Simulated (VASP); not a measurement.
# Sn8HO16 (a cell with a defect) in VASP: a series of runs, part 2 of 2

VASP 6.6.1. The steps go on from the part before.

**5. Single point, PBE**

Contents of INCAR:

```
ALGO     = Normal         # electronic algorithm
EDIFF    = 1E-6           # SCF threshold, eV
ENCUT    = 520            # plane-wave cutoff, eV
GGA      = PE             # functional
GGA_COMPAT= F            
ISIF     = 2              # what is computed and relaxed
ISMEAR   = -1             # smearing method
LASPH    = T              # aspherical terms in the spheres
LCHARG   = T              # write CHGCAR
LELF     = T              # ELF
LREAL    = F              # projectors in reciprocal space
LVHAR    = T            
LWAVE    = F              # write WAVECAR
NBANDS   = 122            # bands
NELECT   = 210.0        
NELM     = 120            # most SCF steps
PREC     = Accurate       # precision mode
SIGMA    = 0.01           # smearing width, eV
```

Contents of KPOINTS:

```
k-points
0
Gamma
  1 1 1
```

Contents of POSCAR:

```
Sn8HO16
1.0
    4.8274600300      4.8274600300      0.0000000000
   -4.8274600300      4.8274600300      0.0000000000
    0.0000000000      0.0000000000      6.4759066800
Sn O H
8 16 1
Direct
    0.0017807449      0.4935862683      0.2566630316
    0.5027033739      0.0070465085      0.2633960041
   -0.0231911099     -0.0084169077      0.0052145975
    0.5082913017      0.5086963663      0.0052113908
    0.0018121429      0.4935813534      0.7537790641
    0.5026465212      0.0070298602      0.7470260454
    0.0017662830     -0.0071206368      0.5052120882
    0.5007788166      0.5084418451      0.5052174290
    0.0191686841      0.8001065718      0.2503866389
    0.5164829299      0.3109927028      0.2564059410
   -0.0208654516      0.1879789465      0.2559857776
    0.4799771401      0.7036654374      0.2515240115
    0.2901322856      0.0595599608      0.0052163637
    0.8113809662      0.5176996976      0.0052056189
    0.2019661186      0.4525316331      0.0052334577
    0.6771422124     -0.0141095860      0.0051934336
    0.0192347772      0.8001107376      0.7600592661
    0.5164059199      0.3109780438      0.7540300499
   -0.0207986197      0.1879826972      0.7544553871
    0.4799257112      0.7036573896      0.7589088950
    0.3055071393      0.0148392848      0.5051931472
    0.8057656203      0.5177514682      0.5052316945
    0.1961075149      0.4872795076      0.5052042733
    0.6982645183     -0.0192456633      0.5052297220
    0.2672422940      0.2072123583      0.0052067371
```

Potentials or basis: VASP PAW PBE potentials, release 64 (Sn_d, O, H).

Started as:

```
> cat potpaw_PBE.64/Sn_d/POTCAR potpaw_PBE.64/O/POTCAR potpaw_PBE.64/H/POTCAR > POTCAR
> mpirun -np 1 vasp_gam > vasp.out
```

OUTCAR:

```text
EDIFF = 1E-6
   ENCUT = 520
   GGA = PE
   ISIF = 2
   ISMEAR = -1
   LASPH = T
   LREAL = F
   NELECT = 210.0
   NELM = 120
   PREC = Accurate

 ion  position               nearest neighbor table
   1  0.002  0.494  0.257-  23 2.09  14 2.09  11 2.09   9 2.10  22 2.10  15 2.14   5 3.22   5 3.26
                             4 3.74
   2  0.503  0.007  0.263-  16 2.06  21 2.07  24 2.07  10 2.08  12 2.08  13 2.24   6 3.13   6 3.34
                             3 3.64   8 3.75   7 3.75
   3  0.977  0.992  0.005-  16 2.05  17 2.08   9 2.08  19 2.11  11 2.11  13 2.19   7 3.24   7 3.24
                             2 3.64   6 3.64
   4  0.508  0.509  0.005-  14 2.07  20 2.09  12 2.09  18 2.11  10 2.11  15 2.13   8 3.24   8 3.24
                             1 3.74   5 3.74
   5  0.002  0.494  0.754-  23 2.09  14 2.09  19 2.09  17 2.10  22 2.10  15 2.14   1 3.22   1 3.26
                             4 3.74
   6  0.503  0.007  0.747-  16 2.06  21 2.07  24 2.07  18 2.08  20 2.08  13 2.24   2 3.13   2 3.34
                             3 3.64   8 3.75   7 3.75
   7  0.002  0.993  0.505-  24 2.07  21 2.08  11 2.10  19 2.10   9 2.11  17 2.11   3 3.24   3 3.24
[... 236 lines left out ...]
      1     -15.3677      2.00000
      2     -15.2908      2.00000
      3     -14.9897      2.00000
      4     -14.9897      2.00000
      5     -14.9762      2.00000
      6     -14.9003      2.00000
[... 109 lines left out ...]
    116      12.6712      0.00000
    117      13.8251      0.00000
 [bands above 117 left out]

------------------------ aborting loop because EDIFF is reached ----------------------------------------

  FORCE on cell =-STRESS in cart. coord.  units (eV):
  Direction    XX          YY          ZZ          XY          YZ          ZX
  --------------------------------------------------------------------------------------
  -------------------------------------------------------------------------------------
  Total       26.3517907     31.5817136     34.9901917      3.4230295      0.0003023      0.0000461
  in kB      139.8790789    167.6402585    185.7329484     18.1699306      0.0016048      0.0002448
  external PRESSURE =     164.4174286 kB  Pullay stress =       0.0000000 kB

 VOLUME and BASIS-vectors are now :
 -----------------------------------------------------------------------------
  energy-cutoff  :      520.00
  volume of cell :      301.83
      direct lattice vectors                 reciprocal lattice vectors
     4.827460030  4.827460030  0.000000000     0.103574136  0.103574136  0.000000000
    -4.827460030  4.827460030  0.000000000    -0.103574136  0.103574136  0.000000000
     0.000000000  0.000000000  6.475906680     0.000000000  0.000000000  0.154418532

 POSITION                                       TOTAL-FORCE (eV/Angst)
 -----------------------------------------------------------------------------------
     -2.37417      2.39136      1.66213        -0.000587     -0.001141     -0.002084
      2.39276      2.46080      1.70573        -0.004953     -0.004886     -0.012397
     -0.07132      9.50233      0.03377         0.012508      0.002289      0.000072
     -0.00196      4.90947      0.03375         0.002129     -0.004011      0.000831
     -2.37400      2.39149      4.88140        -0.001397     -0.000253      0.001652
      2.39257      2.46044      4.83767        -0.004532     -0.003684      0.012407
[... 17 lines left out ...]
     -1.36371      8.10540      3.27182         0.028444      0.018544      0.000432
      0.28979      2.29041      0.03372        -0.081128      0.058490      0.000174
 -----------------------------------------------------------------------------------
    total drift:                               -0.001057     -0.000967     -0.000082

  FREE ENERGIE OF THE ION-ELECTRON SYSTEM (eV)
  ---------------------------------------------------
  free  energy   TOTEN  =      -144.4674151803 eV

  energy  without entropy=     -144.4674151803  energy(sigma->0) =     -144.46741518
```

OSZICAR:

```text
N       E                     dE             d eps       ncg     rms          rms(c)
DAV:   1     0.507174792375E+04    0.50717E+04   -0.90916E+04   292   0.320E+03
DAV:   2     0.126019089637E+04   -0.38116E+04   -0.36308E+04   260   0.998E+02
DAV:   3    -0.638859462659E+01   -0.12666E+04   -0.12037E+04   292   0.368E+02
DAV:   4    -0.162367538855E+03   -0.15598E+03   -0.15304E+03   280   0.144E+02
DAV:   5    -0.170166494652E+03   -0.77990E+01   -0.77190E+01   288   0.314E+01    0.313E+01
DAV:   6    -0.143840806677E+03    0.26326E+02   -0.10778E+02   376   0.674E+01    0.111E+01
DAV:   7    -0.144577479711E+03   -0.73667E+00   -0.11024E+01   272   0.989E+00    0.652E+00
DAV:   8    -0.144529503683E+03    0.47976E-01   -0.15317E+00   328   0.678E+00    0.172E+00
DAV:   9    -0.144460270579E+03    0.69233E-01   -0.42769E-01   352   0.444E+00    0.303E-01
DAV:  10    -0.144466430717E+03   -0.61601E-02   -0.42280E-02   272   0.830E-01    0.233E-01
DAV:  11    -0.144467138840E+03   -0.70812E-03   -0.22275E-03   376   0.297E-01    0.117E-01
DAV:  12    -0.144467383108E+03   -0.24427E-03   -0.12636E-03   352   0.187E-01    0.319E-02
DAV:  13    -0.144467408688E+03   -0.25580E-04   -0.15504E-04   304   0.593E-02    0.119E-02
DAV:  14    -0.144467414597E+03   -0.59090E-05   -0.41983E-05   296   0.276E-02    0.840E-03
DAV:  15    -0.144467415747E+03   -0.11499E-05   -0.35415E-06   240   0.141E-02    0.490E-03
DAV:  16    -0.144467415180E+03    0.56700E-06   -0.30645E-06   216   0.776E-03
   1 F= -.14446742E+03 E0= -.14446742E+03  d E =-.298171E-12
```

stdout:

```text
POSCAR found type information on POSCAR SnO H
 POSCAR found :  3 types and      25 ions
 scaLAPACK will be used
 -----------------------------------------------------------------------------
|                                                                             |
|                                                                             |
|     You have a (more or less) 'large supercell' and for larger cells it     |
|     might be more efficient to use real-space projection operators.         |
|     Therefore, try LREAL= Auto in the INCAR file.                           |
|     Mind: For very accurate calculation, you might also keep the            |
|     reciprocal projection scheme (i.e. LREAL=.FALSE.).                      |
|                                                                             |
 -----------------------------------------------------------------------------

 LDA part: xc-table for (Slater+PW92), standard interpolation
 POSCAR, INCAR and KPOINTS ok, starting setup
 FFT: planning ... GRIDC
 FFT: planning ... GRID_SOFT
 FFT: planning ... GRID
 WAVECAR not read
 entering main loop
 the old and the new charge density differ
 old charge density:   209.00000 new  210.00000
    0.313E+01
```

It took 1.9 min on 1 thread of Intel Xeon 8481C, shared host; peak memory 0.33 GiB.

What came out:

```
Free energy   : -144.4674 eV
Largest force : 0.100 eV/Å
```

Forces on the atoms (eV/Å):
```
Sn  -0.001 -0.001 -0.002
Sn  -0.005 -0.005 -0.012
Sn   0.013  0.002  0.000
Sn   0.002 -0.004  0.001
Sn  -0.001  0.000  0.002
Sn  -0.005 -0.004  0.012
Sn  -0.001 -0.008  0.001
Sn   0.000  0.007  0.000
O    0.022 -0.002  0.003
O    0.006 -0.008 -0.009
O   -0.011  0.013 -0.008
O   -0.015 -0.003  0.001
O    0.060 -0.030  0.001
O   -0.011 -0.003  0.000
O    0.026 -0.009  0.000
O    0.003 -0.003  0.000
O    0.022 -0.003 -0.004
O    0.007 -0.007  0.008
O   -0.011  0.012  0.007
O   -0.015 -0.002 -0.001
O   -0.027 -0.024  0.000
O   -0.020 -0.011  0.000
O    0.016  0.015  0.000
O    0.028  0.019  0.000
H   -0.081  0.058  0.000
```

Caveat: the k points lie up to 0.97 Å⁻¹ apart, too coarse for converged energies, forces and pressures; the cell carries a net charge on a neutralising background, which shifts energy and pressure; the cell is charged against a uniform background, so pressure and absolute levels hang on convention; spin-orbit coupling is left out, which moves the levels of the heavy elements.

**6. Single point, PBE**

Contents of INCAR:

```
PREC = Accurate
ENCUT = 520
EDIFF = 1E-6
ISMEAR = -1
SIGMA = 0.01
LREAL = False
LASPH = True
NELM = 120
ALGO = Normal
ISIF = 2
LWAVE = False
LCHARG = True
GGA = PE
LELF = True
LVHAR = True
NBANDS = 122
NELECT = 210.0
GGA_COMPAT = False
```

Contents of KPOINTS:

```
Automatic mesh
0
Gamma
  1 1 1
```

Contents of POSCAR:

```
Sn8HO16
1.0
    4.8274600300      4.8274600300      0.0000000000
   -4.8274600300      4.8274600300      0.0000000000
    0.0000000000      0.0000000000      6.4759066800
Sn O H
8 16 1
Direct
    0.0018864815      0.4941366831      0.2465245837
    0.5032196578      0.0075369538      0.2533167375
   -0.0229151375     -0.0078312541     -0.0049935348
    0.5084929525      0.5090087481     -0.0049388630
    0.0021710004      0.4941357758      0.7436232192
    0.5027233148      0.0074916267      0.7369816094
    0.0020584357     -0.0065554195      0.4950461939
    0.5010207105      0.5089860361      0.4950704032
    0.0194080369      0.8006716343      0.2401433873
    0.5166190918      0.3114571612      0.2463537790
   -0.0206548254      0.1885158505      0.2457939824
    0.4804056619      0.7041400829      0.2413697694
    0.2904821670      0.0596880240     -0.0048165383
    0.8116368822      0.5181353458     -0.0050355360
    0.2021553603      0.4526210334     -0.0048482741
    0.6774379600     -0.0131992179     -0.0049841688
    0.0197018509      0.8006344401      0.7499567494
    0.5163272082      0.3114515480      0.7437940893
   -0.0201195972      0.1885386140      0.7443046610
    0.4799546572      0.7041231061      0.7488150123
    0.3057945868      0.0150961384      0.4949845182
    0.8059419340      0.5183063845      0.4951499573
    0.1963280613      0.4879377539      0.4949458778
    0.6986084080     -0.0184914567      0.4952440195
    0.2678577519      0.2074096992     -0.0050049459
```

Potentials or basis: VASP PAW PBE potentials, release 64 (Sn_d, O, H).

Started as:

```
> cat potpaw_PBE.64/Sn_d/POTCAR potpaw_PBE.64/O/POTCAR potpaw_PBE.64/H/POTCAR > POTCAR
> mpirun -np 1 vasp_gam > vasp.out
```

Run time: 2.4 min. Hardware: 1 thread of Intel Xeon 8481C, shared host; peak memory 0.33 GiB.

The run converged. Its results:

| Quantity | Value |
| --- | --- |
| Free energy | -144.4673 eV |
| Largest force | 0.096 eV/Å |

Forces on the atoms (eV/Å):
```
Sn   0.007  0.004 -0.007
Sn  -0.011 -0.018 -0.006
Sn   0.016  0.005  0.004
Sn  -0.007  0.000  0.002
Sn   0.002  0.003  0.003
Sn   0.002 -0.007  0.002
Sn   0.006 -0.006 -0.001
Sn  -0.006  0.003  0.000
O    0.021 -0.009  0.007
O    0.009 -0.004 -0.012
O   -0.012  0.011 -0.003
O   -0.013  0.001 -0.004
O    0.049 -0.015 -0.001
O   -0.018 -0.008  0.000
O    0.021  0.003  0.001
O    0.010 -0.004 -0.005
O    0.016 -0.006 -0.007
O    0.012 -0.005  0.012
O   -0.015  0.007  0.002
O   -0.010  0.002  0.003
O   -0.026 -0.020 -0.003
O   -0.016 -0.008  0.002
O    0.015  0.013  0.001
O    0.030  0.012  0.006
H   -0.083  0.047  0.004
```

Levels at points of the mesh, in eV from the Fermi level:
```tsv
k point	band 101	band 102	band 103	band 104	band 105	band 106	band 107	band 108	band 109	band 110
(0.00, 0.00, 0.00)	-1.60	-1.57	-1.50	-1.13	-0.31	3.19	3.21	3.29	3.41	4.41
```

Caveat: the k points lie up to 0.97 Å⁻¹ apart, too coarse for converged energies, forces and pressures; the cell carries a net charge on a neutralising background, which shifts energy and pressure; the cell is charged against a uniform background, so pressure and absolute levels hang on convention; spin-orbit coupling is left out, which moves the levels of the heavy elements.
